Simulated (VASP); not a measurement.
# HC12 (a cell with a defect) in VASP: notebook, part 3 of 4

VASP 6.6.1.

### 4 Single point, LDA

Input file INCAR:

```
SYSTEM = HC12
PREC     = Accurate       ! precision mode
ENCUT    = 520            ! plane-wave cutoff, eV
EDIFF    = 1E-7           ! SCF threshold, eV
ISMEAR   = 0              ! smearing method
SIGMA    = 0.05           ! smearing width, eV
LREAL    = .False.        ! projectors in reciprocal space
LASPH    = .True.         ! aspherical terms in the spheres
NELM     = 60             ! most SCF steps
ALGO     = Normal         ! electronic algorithm
ISIF     = 2              ! what is computed and relaxed
LWAVE    = .False.        ! write WAVECAR
LCHARG   = .True.         ! write CHGCAR
LELF     = .True.         ! ELF
LVHAR    = .True.       
NELECT   = 48.0         
NBANDS   = 36             ! bands
```

Input file KPOINTS:

```
Automatic mesh
0
Gamma
  6 6 6
  0 0 0
```

Input file POSCAR:

```
HC12
1.0
    1.7657489870     -3.5314979740     -1.7657489870
    3.5314979740     -1.7657489870      1.7657489870
   -1.7657489870     -3.5314979740      1.7657489870
C H
12 1
Direct
    0.2500000000      1.0000000000      0.2500000000
    0.0833333333      0.3333333333      0.7500000000
    0.9166666667      0.6666666667      0.2500000000
    0.7500000000      1.0000000000      0.7500000000
    0.5833333333      0.3333333333      0.2500000000
    0.4166666667      0.6666666667      0.7500000000
    0.9583333333      0.3333333333      0.1250000000
    0.7916666667      0.6666666667      0.6250000000
    0.6250000000      1.0000000000      0.1250000000
    0.4583333333      0.3333333333      0.6250000000
    0.2916666667      0.6666666667      0.1250000000
    0.1250000000      1.0000000000      0.6250000000
    1.1944444444      0.4444444444      0.2500000000
```

Potentials or basis: VASP PAW LDA potentials, release 64 (C, H).

The run is started by

```console
cat potpaw_LDA.64/C/POTCAR potpaw_LDA.64/H/POTCAR > POTCAR
mpirun -np 1 vasp_std > vasp.out
```

OUTCAR:

```text
SYSTEM = HC12
   PREC = Accurate
   ENCUT = 520
   EDIFF = 1E-7
   ISMEAR = 0
   LREAL = .False.
   LASPH = .True.
   NELM = 60
   ISIF = 2
   NELECT = 48.0

 ion  position               nearest neighbor table
   1  0.250  0.000  0.250-  11 1.53   9 1.53   7 1.53  12 1.53
   2  0.083  0.333  0.750-  12 1.53   8 1.53  10 1.53   7 1.53
   3  0.917  0.667  0.250-  13 1.10   9 1.53  11 1.53   8 1.53   7 1.53
   4  0.750  0.000  0.750-   8 1.53   9 1.53  10 1.53  12 1.53
   5  0.583  0.333  0.250-   9 1.53   7 1.53  10 1.53  11 1.53
   6  0.417  0.667  0.750-   8 1.53  11 1.53  12 1.53  10 1.53
   7  0.958  0.333  0.125-   1 1.53   2 1.53   5 1.53   3 1.53
   8  0.792  0.667  0.625-   4 1.53   3 1.53   2 1.53   6 1.53
   9  0.625  0.000  0.125-   5 1.53   3 1.53   4 1.53   1 1.53
  10  0.458  0.333  0.625-   2 1.53   4 1.53   5 1.53   6 1.53
  11  0.292  0.667  0.125-  13 1.21   1 1.53   5 1.53   6 1.53   3 1.53
  12  0.125  0.000  0.625-   2 1.53   1 1.53   4 1.53   6 1.53
  13  0.194  0.444  0.250-   3 1.10  11 1.21

  LATTYP: Found a base centered monoclinic cell.
 ALAT       =     4.3251840320
 B/A-ratio  =     1.7320508076
 C/A-ratio  =     1.0000000000
 COS(beta)  =    -0.3333333333

  Lattice vectors:

 A1 = (   1.7657489870,   1.7657489870,   3.5314979740)
 A2 = (  -3.5314979740,   1.7657489870,  -1.7657489870)
 A3 = (  -1.7657489870,  -3.5314979740,   1.7657489870)

Analysis of symmetry for initial positions (statically):
=====================================================================
 Subroutine PRICEL returns:
 Original cell was already a primitive cell.

 Routine SETGRP: Setting up the symmetry group for a
 base centered monoclinic supercell.

 Subroutine GETGRP returns: Found  1 space group operations
 (whereof  1 operations were pure point group operations)
 out of a pool of  4 trial point group operations.

The static configuration has the point symmetry C_1 .

Analysis of symmetry for dynamics (positions and initial velocities):
=====================================================================
 Subroutine PRICEL returns:
 Original cell was already a primitive cell.

 Routine SETGRP: Setting up the symmetry group for a
 base centered monoclinic supercell.

 Subroutine GETGRP returns: Found  1 space group operations
 (whereof  1 operations were pure point group operations)
 out of a pool of  4 trial point group operations.

The dynamic configuration has the point symmetry C_1 .

 Subroutine INISYM returns: Found  1 space group operations
 (whereof  1 operations are pure point group operations),
 and found     1 'primitive' translations

----------------------------------------------------------------------------------------

                                     Primitive cell

  volume of cell :      66.0645

  direct lattice vectors                    reciprocal lattice vectors
     1.765748987 -3.531497974 -1.765748987     0.047194326 -0.141582978 -0.235971630
     3.531497974 -1.765748987  1.765748987     0.188777304  0.000000000  0.188777304
    -1.765748987 -3.531497974  1.765748987    -0.141582978 -0.141582978  0.141582978

  length of vectors
[... 65 lines left out ...]
 -0.333333 -0.333333 -0.000000      2.000000
  0.500000 -0.000000  0.000000      1.000000
[... 16 lines left out ...]
 -0.166667 -0.166667 -0.166667      2.000000
  0.333333 -0.000000  0.166667      2.000000
 [... further k-points ...]
   k-points           NKPTS =    112   k-points in BZ     NKDIM =    112   number of bands    NBANDS=     36
   number of dos      NEDOS =    301   number of ions     NIONS =     13
   total plane-waves  NPLWV =  32768
   dimension x,y,z NGX =    32 NGY =   32 NGZ =   32
   dimension x,y,z NGXF=    64 NGYF=   64 NGZF=   64
   ions per type =              12   1
   NGX,Y,Z   is equivalent  to a cutoff of  12.30, 12.30, 12.30 a.u.
   NGXF,Y,Z  is equivalent  to a cutoff of  24.60, 24.60, 24.60 a.u.
 SYSTEM =  HC12
   PREC   = accura    normal or accurate (medium, high low for compatibility)
   ISTART =      0    job   : 0-new  1-cont  2-samecut
   ICHARG =      2    charge: 1-file 2-atom 10-const
   ISPIN  =      1    spin polarized calculation?
   LNONCOLLINEAR =      F non collinear calculations
   LSORBIT =      F    spin-orbit coupling
   LASPH  =      T    aspherical Exc in radial PAW
   ENCUT  =  520.0 eV  38.22 Ry    6.18 a.u.   8.04  8.04  8.04*2*pi/ulx,y,z
   NELM   =     60;   NELMIN=  2; NELMDL= -5     # of ELM steps
   EDIFF  = 0.1E-06   stopping-criterion for ELM
   LREAL  =      F    real-space projection
   EDIFFG = 0.1E-05   stopping-criterion for IOM
   NSW    =      0    number of steps for IOM
   IBRION =     -1    ionic relax: 0-MD 1-quasi-New 2-CG
   NFREE  =      0    steps in history (QN), initial steepest desc. (CG)
   ISIF   =      2    stress and relaxation
   ISYM   =      2    0-nonsym 1-usesym 2-fastsym
   POTIM  = 0.5000    time-step for ionic-motion
   TEBEG  =    0.0;   TEEND  =   0.0 temperature during run
   PSTRESS=    0.0 pullay stress
   NELECT =      48.0000    total number of electrons
   NUPDOWN=      -1.0000    fix difference up-down
   EMIN   =  10.00;   EMAX   =-10.00  energy-range for DOS
   EFERMI =   0.00;   METHOD = LEGACY
   ISMEAR =     0;   SIGMA  =   0.05  broadening in eV -4-tet -1-fermi 0-gaus
   EFERMI_NEDOS =   21; number of points for ismear=-14 and -15
   IALGO  =     38    algorithm
   IMIX   =      4    mixing-type and parameters
     AMIX     =   0.40;   BMIX     =  1.00
     AMIX_MAG =   1.60;   BMIX_MAG =  1.00
  volume/ion in A,a.u.               =       5.08        34.29
  Fermi-wavevector in a.u.,A,eV,Ry     =   1.471745  2.781195 29.470667  2.166033
  Thomas-Fermi vector in A             =   2.586844
   LORBIT       =      0    0 simple, 1 ext, 2 COOP (PROOUT), +10 PAW based schemes
   GGA     = CA    functional components
   LHFCALC =     F    Hartree Fock is set to
   AEXX    =    0.0000 exact exchange contribution
   IVDW    =     0    specifies the selected vdW correction
   LEPSILON=     F    determine dielectric tensor
   LRPA    =     F    only Hartree local field effects (RPA)
 non-spin polarized calculation
 Gauss-broadening in eV      SIGMA  =   0.05
  energy-cutoff  :      520.00
  volume of cell :       66.06
 maximum number of plane-waves:      1807
   NGX = 17   NGY = 17   NGZ = 17

 number of electron      47.9999999 magnetization

 Free energy of the ion-electron system (eV)
  ---------------------------------------------------
  ext. energy  EPLUGINS =         0.00000000
  ---------------------------------------------------
  free energy    TOTEN  =      -131.49132875 eV

  energy without entropy =     -131.49132875  energy(sigma->0) =     -131.49132875

 E-fermi :  10.6114     XC(G=0): -13.6552

 val. band max:       10.3664188684   @ k =   0.0000   0.0000   0.0000
 cond. band min:      12.8421890652   @ k =  -0.3333   0.3333   0.5000
 fundamental gap:      2.4757701969
 Fermi energy:        10.6113542732

 k-point     1 :       0.0000    0.0000    0.0000
  band No.  band energies     occupation
      1     -12.1451      2.00000
      2      -6.6759      2.00000
      3      -4.5605      2.00000
      4      -3.9745      2.00000
      5      -3.7363      2.00000
      6      -3.4732      2.00000
[... 925 lines left out ...]
     35      19.8241      0.00000
     36      20.3900      0.00000

 [... further k-points ...]
[... 5 lines left out ...]
  --------------------------------------------------------------------------------------
  -------------------------------------------------------------------------------------
  Total       -7.6588620     -6.9319937     -6.0150740     -1.0056375      2.4537002      0.5019390
  in kB     -185.7405304   -168.1127287   -145.8758559    -24.3884337     59.5064360     12.1728804
  external PRESSURE =    -166.5763717 kB  Pullay stress =       0.0000000 kB

 VOLUME and BASIS-vectors are now :
 -----------------------------------------------------------------------------
  energy-cutoff  :      520.00
  volume of cell :       66.06
      direct lattice vectors                 reciprocal lattice vectors
     1.765748987 -3.531497974 -1.765748987     0.047194326 -0.141582978 -0.235971630
     3.531497974 -1.765748987  1.765748987     0.188777304  0.000000000  0.188777304
    -1.765748987 -3.531497974  1.765748987    -0.141582978 -0.141582978  0.141582978

 POSITION                                       TOTAL-FORCE (eV/Angst)
 -----------------------------------------------------------------------------------
      0.00000     -1.76575      0.00000        -1.291945     -0.305757      0.149890
     -0.00000     -3.53150      1.76575         0.080117     -0.058220     -0.044686
      3.53150     -5.29725     -0.00000        -0.337107      2.614584      4.803882
      0.00000     -5.29725      0.00000         0.268860      0.153823     -0.247892
      1.76575     -3.53150      0.00000        -0.501815     -1.907016     -0.944642
      1.76575     -5.29725      1.76575         0.070235      0.592579     -0.276637
      2.64862     -4.41437     -0.88287        -0.483528      1.806484     -0.666014
      2.64862     -6.18012      0.88287        -0.552862     -0.594725      0.905683
      0.88287     -2.64862     -0.88287         0.517422      0.527992     -1.017550
      0.88287     -4.41437      0.88287        -0.236720     -0.341502      0.201728
      2.64862     -2.64862      0.88287         3.847549     -1.119596     -1.128576
     -0.88287     -2.64862      0.88287        -0.354983     -0.243910      0.304366
      1.47146     -2.35433      0.88287        -1.025221     -1.124737     -2.039553
 -----------------------------------------------------------------------------------
    total drift:                                0.000010      0.000018     -0.000004

  FREE ENERGIE OF THE ION-ELECTRON SYSTEM (eV)
  ---------------------------------------------------
  free  energy   TOTEN  =      -131.4913287469 eV

  energy  without entropy=     -131.4913287469  energy(sigma->0) =     -131.49132875
```

Run time: 2.1 min. Hardware: 1 thread of Intel Xeon Platinum 8488C (Sapphire Rapids), shared host; peak memory 0.27 GiB.

Results:

```
Free energy   : -131.4913 eV
Largest force : 5.480 eV/Å
```

Forces on the atoms (eV/Å):
```
C   -1.292 -0.306  0.150
C    0.080 -0.058 -0.045
C   -0.337  2.615  4.804
C    0.269  0.154 -0.248
C   -0.502 -1.907 -0.945
C    0.070  0.593 -0.277
C   -0.484  1.806 -0.666
C   -0.553 -0.595  0.906
C    0.517  0.528 -1.018
C   -0.237 -0.342  0.202
C    3.848 -1.120 -1.129
C   -0.355 -0.244  0.304
H   -1.025 -1.125 -2.040
```

Levels at points of the mesh, in eV from the Fermi level:
| k point | band 22 | band 23 | band 24 | band 25 | band 26 | band 27 |
| --- | --- | --- | --- | --- | --- | --- |
| (0.00, 0.00, 0.00) | -0.34 | -0.28 | -0.24 | 3.88 | 5.03 | 5.21 |
| (0.50, 0.00, 0.00) | -4.45 | -2.35 | -2.24 | 3.39 | 6.17 | 6.24 |
| (0.50, 0.50, 0.00) | -4.44 | -2.36 | -2.32 | 3.44 | 5.97 | 6.30 |
| (0.00, 0.50, 0.00) | -3.14 | -1.95 | -1.50 | 3.16 | 4.33 | 6.08 |
| (0.00, 0.00, 0.50) | -2.68 | -1.63 | -1.61 | 4.85 | 6.46 | 6.74 |
| (0.50, 0.00, 0.50) | -3.68 | -3.12 | -3.10 | 2.68 | 4.43 | 5.36 |
| (0.50, 0.50, 0.50) | -3.64 | -3.12 | -3.09 | 2.80 | 4.38 | 5.21 |
| (0.00, 0.50, 0.50) | -4.63 | -4.10 | -4.05 | 3.61 | 5.68 | 5.81 |

Caveat: the cell carries a net charge on a neutralising background, which shifts energy and pressure; the cell is charged against a uniform background, so pressure and absolute levels hang on convention.

(Part 3 of 4 ends here.)
